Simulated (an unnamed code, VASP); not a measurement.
**Two plane-wave programs on P**

```
P
1.0
     1.65871   -5.14536    0.00000
     1.65871    5.14536    0.00000
     0.00000    0.00000    4.19717
P
4
Direct
  0.08342 0.91658 0.92713
  0.62715 0.37285 0.57287
  0.87285 0.12715 0.07287
  0.41658 0.58342 0.42713
```

Change from the starting cell: mode 4 (92.2 1/cm) frozen in, largest displacement +0.225 Å.

Alike in both runs: task single point; functional PBEsol; k mesh 16 × 16 × 12; occupations gaussian, width 0.15 eV; no spin polarisation.

|  | VASP | unnamed code |
| --- | --- | --- |
| version | VASP 6.6.1 | unnamed code |
| potentials or method | VASP PAW PBE potentials, release 64 (P) | scalar-relativistic, plane waves, PAW |
| plane-wave cutoff (eV) | 520 | 420 |
| valence electrons in the cell | 20 | 20 |

```csv
,VASP,unnamed code,unnamed code less VASP
gap on the k mesh at the Fermi level (eV),none,none,-
pressure (GPa),-1.8,-1.8,+0.08
"traceless stress, the component that is largest in VASP (GPa)",-1.60,-1.64,-0.040
rms of the force components (eV/Å),0.462,0.451,-0.0114
```

VASP's potentials were made for PBE, not for PBEsol. Atom by atom the forces differ by 0.018 eV/Å (rms over components). A gap of «none» marks a metal or a gap that the smearing closes. The functional is the same, so the differences come from potentials, cutoffs and numerics.

Time and hardware:

|  | VASP | unnamed code |
| --- | --- | --- |
| wall time | not given | 13 s |
| run on | 1 core | 2 threads |
| processor | Intel Xeon 6975P-C (Granite Rapids) | AMD EPYC 9R45 (Zen 5) |
| launch command | `mpirun -np 1 vasp_std > vasp.out` | `dft run input.yaml --threads 2 --pin off --max-ram 5120MiB --backend cpu --events-out ev --progress --plain --runs-dir out` |

Each run was timed once on a shared host, so it is rough. A time includes anything else that the run computed. The unnamed code was a development build. These times show the scale of the cost.
